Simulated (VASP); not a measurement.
# MgO2 (I4/mcm) in VASP: single point with r2SCAN

Aim: the single point of MgO2 with r2SCAN.

Everything below comes from runs of VASP 6.6.1. Logs are shortened: lines on timing, memory, paths and dates and some standing lists are left out, and cuts for length are marked.

## 1. The cell of the first run

The structure is tetragonal, space group I4/mcm (No. 140). The conventional cell has a = 4.472 Å, b = 4.472 Å, c = 5.180 Å, α = 90.00°, β = 90.00°, γ = 90.00°. Within 2.9 Å of Mg (site symmetry 422) lie 8 O at 2.21 Å and 2 Mg at 2.59 Å. Within 1.9 Å of O (site symmetry m2m) lie 1 O at 1.46 Å.

## 2. Single point, r2SCAN

POSCAR reads:

```
MgO2
1.0
   -2.2358364300      2.2358364300      2.5899110000
    2.2358364300     -2.2358364300      2.5899110000
    2.2358364300      2.2358364300     -2.5899110000
Mg O
2 4
Direct
    0.2500000000      0.2500000000      0.0000000000
    0.7500000000      0.7500000000      0.0000000000
    0.1151000000      0.6151000000      0.7302000000
    0.6151000000      0.8849000000      0.5000000000
    0.8849000000      0.3849000000      0.2698000000
    0.3849000000      0.1151000000      0.5000000000
```

INCAR.step1 reads:

```
SYSTEM = MgO2
  ALGO = Normal
  EDIFF = 1E-5
  ENCUT = 920
  GGA = PE
  GGA_COMPAT = .False.
  ISMEAR = 0
  LASPH = .True.
  LCHARG = .False.
  LREAL = .False.
  LWAVE = .True.
  NBANDS = 31
  NELM = 120
  PREC = Accurate
  SIGMA = 0.1
```

INCAR.step2 reads:

```
SYSTEM = MgO2
  ALGO = Normal
  EDIFF = 1E-6
  ENCUT = 920
  GGA_COMPAT = .False.
  ISIF = 2
  ISMEAR = 0
  ISTART = 1
  LASPH = .True.
  LCHARG = .False.
  LMIXTAU = .True.
  LREAL = .False.
  LWAVE = .False.
  METAGGA = R2SCAN
  NBANDS = 31
  NELM = 120
  PREC = Accurate
  SIGMA = 0.1
```

KPOINTS reads:

```
k-points
0
Gamma
  6 6 6
  0 0 0
```

Potentials or basis: VASP PAW PBE potentials, release 64 (Mg_sv, O).

Run with:

```bash
> cat potpaw_PBE.64/Mg_sv/POTCAR potpaw_PBE.64/O/POTCAR > POTCAR
> cp INCAR.step1 INCAR
> mpirun -np 1 vasp_std > vasp.out
> cp INCAR.step2 INCAR
> mpirun -np 1 vasp_std > vasp.out
```

OUTCAR:

```text
SYSTEM = MgO2
   EDIFF = 1E-6
   ENCUT = 920
   ISIF = 2
   ISMEAR = 0
   ISTART = 1
   LASPH = .True.
   LREAL = .False.
   METAGGA = R2SCAN
   NELM = 120
   PREC = Accurate

 ion  position               nearest neighbor table
   1  0.250  0.250  0.000-
   2  0.750  0.750  0.000-
   3  0.115  0.615  0.730-   5 1.46
   4  0.615  0.885  0.500-   6 1.46
   5  0.885  0.385  0.270-   3 1.46
   6  0.385  0.115  0.500-   4 1.46

  LATTYP: Found a body centered tetragonal cell.
 ALAT       =     4.4716728600
 C/A-ratio  =     1.1583633602

  Lattice vectors:

 A1 = (  -2.2358364300,   2.2358364300,   2.5899110000)
 A2 = (   2.2358364300,  -2.2358364300,   2.5899110000)
 A3 = (   2.2358364300,   2.2358364300,  -2.5899110000)

Analysis of symmetry for initial positions (statically):
=====================================================================
 Subroutine PRICEL returns:
 Original cell was already a primitive cell.

 Routine SETGRP: Setting up the symmetry group for a
 body centered tetragonal supercell.

 Subroutine GETGRP returns: Found 16 space group operations
 (whereof  8 operations were pure point group operations)
 out of a pool of 16 trial point group operations.

The static configuration has the point symmetry C_4h.
 The point group associated with its full space group is D_4h.

Analysis of symmetry for dynamics (positions and initial velocities):
=====================================================================
 Subroutine PRICEL returns:
 Original cell was already a primitive cell.

 Routine SETGRP: Setting up the symmetry group for a
 body centered tetragonal supercell.

 Subroutine GETGRP returns: Found 16 space group operations
 (whereof  8 operations were pure point group operations)
 out of a pool of 16 trial point group operations.

The dynamic configuration has the point symmetry C_4h.
 The point group associated with its full space group is D_4h.

 Subroutine INISYM returns: Found 16 space group operations
 (whereof  8 operations are pure point group operations),
 and found     1 'primitive' translations

----------------------------------------------------------------------------------------

                                     Primitive cell

  volume of cell :      51.7875

  direct lattice vectors                    reciprocal lattice vectors
    -2.235836430  2.235836430  2.589911000     0.000000000  0.223629955  0.193056827
     2.235836430 -2.235836430  2.589911000     0.223629955  0.000000000  0.193056827
     2.235836430  2.235836430 -2.589911000     0.223629955  0.223629955  0.000000000

  length of vectors
     4.087244557  4.087244557  4.087244557     0.295434079  0.295434079  0.316260515

  position of ions in fractional coordinates (direct lattice)
     0.250000000  0.250000000  0.000000000
     0.750000000  0.750000000  0.000000000
     0.115100000  0.615100000  0.730200000
     0.615100000  0.884900000  0.500000000
     0.884900000  0.384900000  0.269800000
     0.384900000  0.115100000  0.500000000

  ion indices of the primitive-cell ions
   primitive index   ion index
                 1           1
                 2           2
                 3           3
                 4           4
                 5           5
                 6           6

----------------------------------------------------------------------------------------

 KPOINTS: k-points

Automatic generation of k-mesh.
 Grid dimensions read from file:
 generate k-points for:    6    6    6

 Generating k-lattice:

  Cartesian coordinates                     Fractional coordinates (reciprocal lattice)
     0.000000000  0.037271659  0.032176138     0.166666667  0.000000000  0.000000000
     0.037271659  0.000000000  0.032176138     0.000000000  0.166666667  0.000000000
     0.037271659  0.037271659  0.000000000     0.000000000  0.000000000  0.166666667

  Length of vectors
     0.049239013  0.049239013  0.052710086

  Shift w.r.t. Gamma in fractional coordinates (k-lattice)
     0.000000000  0.000000000  0.000000000

 Subroutine IBZKPT returns following result:
 ===========================================

 Found     30 irreducible k-points:

 Following reciprocal coordinates:
            Coordinates               Weight
  0.000000  0.000000  0.000000      1.000000
  0.166667  0.000000 -0.000000      8.000000
  0.333333  0.000000  0.000000      8.000000
  0.500000 -0.000000  0.000000      4.000000
  0.166667  0.166667 -0.000000      8.000000
  0.333333  0.166667  0.000000     16.000000
[... 16 lines left out ...]
 -0.333333 -0.333333  0.166667      8.000000
 -0.166667 -0.333333  0.166667      8.000000
 [... further k-points ...]
   k-points           NKPTS =     30   k-points in BZ     NKDIM =     30   number of bands    NBANDS=     31
   number of dos      NEDOS =    301   number of ions     NIONS =      6
   total plane-waves  NPLWV =  64000
   dimension x,y,z NGX =    40 NGY =   40 NGZ =   40
   dimension x,y,z NGXF=    80 NGYF=   80 NGZF=   80
   ions per type =               2   4
   NGX,Y,Z   is equivalent  to a cutoff of  16.27, 16.27, 16.27 a.u.
   NGXF,Y,Z  is equivalent  to a cutoff of  32.54, 32.54, 32.54 a.u.
 SYSTEM =  MgO2
   PREC   = accura    normal or accurate (medium, high low for compatibility)
   ISTART =      1    job   : 0-new  1-cont  2-samecut
   ICHARG =      0    charge: 1-file 2-atom 10-const
   ISPIN  =      1    spin polarized calculation?
   LNONCOLLINEAR =      F non collinear calculations
   LSORBIT =      F    spin-orbit coupling
   LASPH  =      T    aspherical Exc in radial PAW
   ENCUT  =  920.0 eV  67.62 Ry    8.22 a.u.  10.11 10.11 10.11*2*pi/ulx,y,z
   NELM   =    120;   NELMIN=  2; NELMDL=  0     # of ELM steps
   EDIFF  = 0.1E-05   stopping-criterion for ELM
   LREAL  =      F    real-space projection
   EDIFFG = 0.1E-04   stopping-criterion for IOM
   NSW    =      0    number of steps for IOM
   IBRION =     -1    ionic relax: 0-MD 1-quasi-New 2-CG
   NFREE  =      0    steps in history (QN), initial steepest desc. (CG)
   ISIF   =      2    stress and relaxation
   ISYM   =      2    0-nonsym 1-usesym 2-fastsym
   POTIM  = 0.5000    time-step for ionic-motion
   TEBEG  =    0.0;   TEEND  =   0.0 temperature during run
   PSTRESS=    0.0 pullay stress
   NELECT =      44.0000    total number of electrons
   NUPDOWN=      -1.0000    fix difference up-down
   EMIN   =  10.00;   EMAX   =-10.00  energy-range for DOS
   EFERMI =   0.00;   METHOD = LEGACY
   ISMEAR =     0;   SIGMA  =   0.10  broadening in eV -4-tet -1-fermi 0-gaus
   EFERMI_NEDOS =   21; number of points for ismear=-14 and -15
   IALGO  =     38    algorithm
   IMIX   =      4    mixing-type and parameters
     AMIX     =   0.40;   BMIX     =  1.00
     AMIX_MAG =   1.60;   BMIX_MAG =  1.00
  volume/ion in A,a.u.               =       8.63        58.25
  Fermi-wavevector in a.u.,A,eV,Ry     =   1.550544  2.930103 32.710946  2.404187
  Thomas-Fermi vector in A             =   2.655192
   LORBIT       =      0    0 simple, 1 ext, 2 COOP (PROOUT), +10 PAW based schemes
   METAGGA = R2SCAN    functional components
   LHFCALC =     F    Hartree Fock is set to
   AEXX    =    0.0000 exact exchange contribution
   IVDW    =     0    specifies the selected vdW correction
   LEPSILON=     F    determine dielectric tensor
   LRPA    =     F    only Hartree local field effects (RPA)
 non-spin polarized calculation
 Gauss-broadening in eV      SIGMA  =   0.10
  energy-cutoff  :      920.00
  volume of cell :       51.79
 maximum number of plane-waves:      3308
   NGX = 21   NGY = 21   NGZ = 21

 number of electron      44.0000023 magnetization

 Free energy of the ion-electron system (eV)
  ---------------------------------------------------
  ext. energy  EPLUGINS =         0.00000000
  ---------------------------------------------------
  free energy    TOTEN  =       -42.14494053 eV

  energy without entropy =      -42.14494053  energy(sigma->0) =      -42.14494053

 E-fermi :   4.8549     XC(G=0): -12.2663

 val. band max:        4.4523360695   @ k =   0.5000   0.5000   0.5000
 cond. band min:       8.4127034371   @ k =  -0.3333   0.1667  -0.0000
 fundamental gap:      3.9603673676
 Fermi energy:         4.8549101535

 k-point     1 :       0.0000    0.0000    0.0000
  band No.  band energies     occupation
      1     -73.0271      2.00000
      2     -73.0102      2.00000
      3     -38.2665      2.00000
      4     -38.1293      2.00000
      5     -38.1101      2.00000
      6     -38.1101      2.00000
[... 23 lines left out ...]
     30      17.5316      0.00000
     31      18.0135      0.00000

 k-point     2 :       0.1667    0.0000   -0.0000
  band No.  band energies     occupation
      1     -73.0260      2.00000
      2     -73.0113      2.00000
      3     -38.2578      2.00000
      4     -38.1389      2.00000
      5     -38.1105      2.00000
      6     -38.1103      2.00000
[... 23 lines left out ...]
     30      17.5801      0.00000
     31      18.1244      0.00000

 k-point     3 :       0.3333    0.0000    0.0000
  band No.  band energies     occupation
      1     -73.0228      2.00000
      2     -73.0143      2.00000
      3     -38.2335      2.00000
      4     -38.1650      2.00000
      5     -38.1111      2.00000
      6     -38.1106      2.00000
[... 23 lines left out ...]
     30      17.7406      0.00000
     31      19.1203      0.00000

 k-point     4 :       0.5000   -0.0000    0.0000
  band No.  band energies     occupation
      1     -73.0186      2.00000
      2     -73.0186      2.00000
      3     -38.1997      2.00000
      4     -38.1997      2.00000
      5     -38.1111      2.00000
      6     -38.1111      2.00000
[... 23 lines left out ...]
     30      16.9484      0.00000
     31      19.9107      0.00000

 k-point     5 :       0.1667    0.1667   -0.0000
  band No.  band energies     occupation
      1     -73.0231      2.00000
      2     -73.0141      2.00000
      3     -38.2325      2.00000
      4     -38.1656      2.00000
      5     -38.1151      2.00000
      6     -38.1114      2.00000
[... 23 lines left out ...]
     30      17.9517      0.00000
     31      18.8774      0.00000
[... 542 lines left out ...]
     30      17.2946      0.00000
     31      19.9164      0.00000

 k-point    22 :      -0.1667    0.5000    0.1667
  band No.  band energies     occupation
      1     -73.0218      2.00000
      2     -73.0154      2.00000
      3     -38.2376      2.00000
      4     -38.1625      2.00000
      5     -38.1206      2.00000
      6     -38.1201      2.00000
[... 23 lines left out ...]
     30      16.9103      0.00000
     31      19.5438      0.00000

 k-point    23 :      -0.3333   -0.3333    0.1667
  band No.  band energies     occupation
      1     -73.0215      2.00000
      2     -73.0157      2.00000
      3     -38.2386      2.00000
      4     -38.1619      2.00000
      5     -38.1257      2.00000
      6     -38.1196      2.00000
[... 23 lines left out ...]
     30      16.9435      0.00000
     31      19.0414      0.00000

 k-point    24 :      -0.1667   -0.3333    0.1667
  band No.  band energies     occupation
      1     -73.0195      2.00000
      2     -73.0177      2.00000
      3     -38.2026      2.00000
      4     -38.1969      2.00000
      5     -38.1186      2.00000
      6     -38.1184      2.00000
[... 23 lines left out ...]
     30      17.6752      0.00000
     31      19.0087      0.00000

 [... further k-points ...]

------------------------ aborting loop because EDIFF is reached ----------------------------------------

  FORCE on cell =-STRESS in cart. coord.  units (eV):
  Direction    XX          YY          ZZ          XY          YZ          ZX
  --------------------------------------------------------------------------------------
  -------------------------------------------------------------------------------------
  Total       -2.1804393     -2.1804393      4.5518219      0.0000000      0.0000000     -0.0000000
  in kB      -67.4574145    -67.4574145    140.8221443      0.0000000      0.0000000     -0.0000000
  external PRESSURE =       1.9691051 kB  Pullay stress =       0.0000000 kB

 VOLUME and BASIS-vectors are now :
 -----------------------------------------------------------------------------
  energy-cutoff  :      920.00
  volume of cell :       51.79
      direct lattice vectors                 reciprocal lattice vectors
    -2.235836430  2.235836430  2.589911000     0.000000000  0.223629955  0.193056827
     2.235836430 -2.235836430  2.589911000     0.223629955  0.000000000  0.193056827
     2.235836430  2.235836430 -2.589911000     0.223629955  0.223629955  0.000000000

 POSITION                                       TOTAL-FORCE (eV/Angst)
 -----------------------------------------------------------------------------------
      0.00000      0.00000      1.29496         0.000000      0.000000      0.000000
      0.00000      0.00000      3.88487         0.000000      0.000000      0.000000
      2.75053      0.51469     -0.00000         0.773597      0.773597     -0.000000
      1.72115      0.51469      2.58991        -0.773597      0.773597     -0.000000
     -0.51469      1.72115      2.58991        -0.773597     -0.773597      0.000000
      0.51469      1.72115      0.00000         0.773597     -0.773597      0.000000
 -----------------------------------------------------------------------------------
    total drift:                                0.000000      0.000000     -0.000000

  FREE ENERGIE OF THE ION-ELECTRON SYSTEM (eV)
  ---------------------------------------------------
  free  energy   TOTEN  =       -42.1449405345 eV

  energy  without entropy=      -42.1449405345  energy(sigma->0) =      -42.14494053
```

Run time: 3.6 min. Hardware: 1 thread of Intel Xeon Platinum 8488C (Sapphire Rapids), shared host; peak memory 0.3 GiB.

What came out:

* Free energy: -42.1449 eV
* Pressure: 0.2 GPa
* Largest force: 1.094 eV/Å
* Band gap on the k mesh: 3.96 eV (least direct gap 4.74 eV)

Forces in eV/Å, atoms in the order of the input:
```
Mg   0.000  0.000  0.000
Mg   0.000  0.000  0.000
O    0.774  0.774  0.000
O   -0.774  0.774  0.000
O   -0.774 -0.774  0.000
O    0.774 -0.774  0.000
```

Levels at points of the mesh, in eV from the valence-band top:
```tsv
k point	band 19	band 20	band 21	band 22	band 23	band 24	band 25	band 26
(0.00, 0.00, 0.00)	-3.74	-2.42	-2.42	-0.39	5.38	5.38	6.11	11.12
(0.50, 0.00, 0.00)	-2.00	-2.00	-1.46	-1.46	4.19	4.19	9.13	9.13
(0.50, 0.50, 0.00)	-2.87	-1.96	-1.56	-0.91	4.67	5.28	8.47	9.19
(0.50, 0.50, 0.50)	-3.44	-0.94	-0.94	0.00	4.97	4.97	9.97	10.45
```

Caveat: the stress differs along the axes, from -7 to 14 GPa; the PAW data sets were made with another functional, which shifts forces and pressure a little. A k mesh can miss the band edges.
